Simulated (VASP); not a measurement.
Write the native input for VASP 6.6.1 that does the following.

```
Task                   : relaxation of cell and atoms
Functional             : PBE
Dispersion             : D4
Potentials or basis    : VASP PAW PBE potentials, release 64 (Mo_sv, S)
Cutoff                 : 500 eV
k mesh                 : 12 × 12 × 1
Occupations            : fermi-dirac, width 0.02 eV
Spin                   : no spin polarisation
Dipole correction      : yes
Further INCAR settings : ALGO = Normal; EDIFF = 1e-07; NELMDL = -8; IBRION = 2; EDIFFG = -0.005; NSW = 80; ISIF = 3
```

The structure of MoS2 lies in POSCAR:

```
MoS2
1.0
    3.1518205453      0.0000000000      0.0000000000
   -1.5759102726      2.7295566604      0.0000000000
    0.0000000000      0.0000000000     43.3800358432
Mo S
2 4
Direct
    0.3333333333      0.6666666667      0.2462493786
    0.0000000000      0.0000000000      0.3992088249
    0.6666666667      0.3333333333      0.2823574670
    0.6666666667      0.3333333333      0.2101039357
    0.6666666667      0.3333333333      0.4353542677
    0.6666666667      0.3333333333      0.3631007364
```

The input as run:

INCAR

```
SYSTEM = MoS2
  ALGO = Normal
  DIPOL = 0.5 0.5 0.323
  EDIFF = 1E-7
  EDIFFG = -0.005
  ENCUT = 500
  GGA = PE
  GGA_COMPAT = .FALSE.
  IBRION = 2
  IDIPOL = 3
  ISIF = 3
  ISMEAR = -1
  IVDW = 13
  LASPH = .TRUE.
  LCHARG = .FALSE.
  LDIPOL = .TRUE.
  LREAL = .FALSE.
  LWAVE = .FALSE.
  NELM = 120
  NELMDL = -8
  NELMIN = 4
  NSW = 80
  PREC = Accurate
  SIGMA = 0.02
```

KPOINTS

```
k-points
0
G
  12 12 1
  0 0 0
```

Potentials or basis: VASP PAW PBE potentials, release 64 (Mo_sv, S).

Run with:

```sh
$ cat potpaw_PBE.64/Mo_sv/POTCAR potpaw_PBE.64/S/POTCAR > POTCAR
$ mpirun -np 1 vasp_std > vasp.out
```

It gave:

| Quantity | Value |
| --- | --- |
| Relaxed cell | a = 3.153 Å, b = 3.153 Å, c = 43.530 Å, α = 90.00°, β = 90.00°, γ = 120.00° |
| Space group after relaxing (to 0.1 Å) | P-3m1 (No. 164) |
| Energy gained by relaxing | 0.0 meV/atom |
| Ionic steps | 13 |
| Largest force after relaxing | 0.004 eV/Å |
| Band gap on the k mesh | 1.55 eV (least direct gap 1.78 eV) |
| Dispersion energy per atom | -0.368 eV |

Run time: 64 min on 1 thread of Intel(R) Xeon(R) Platinum 8175M CPU @ 2.50GHz (Skylake/Cascade Lake) (shared host), peak memory 0.58 GiB.
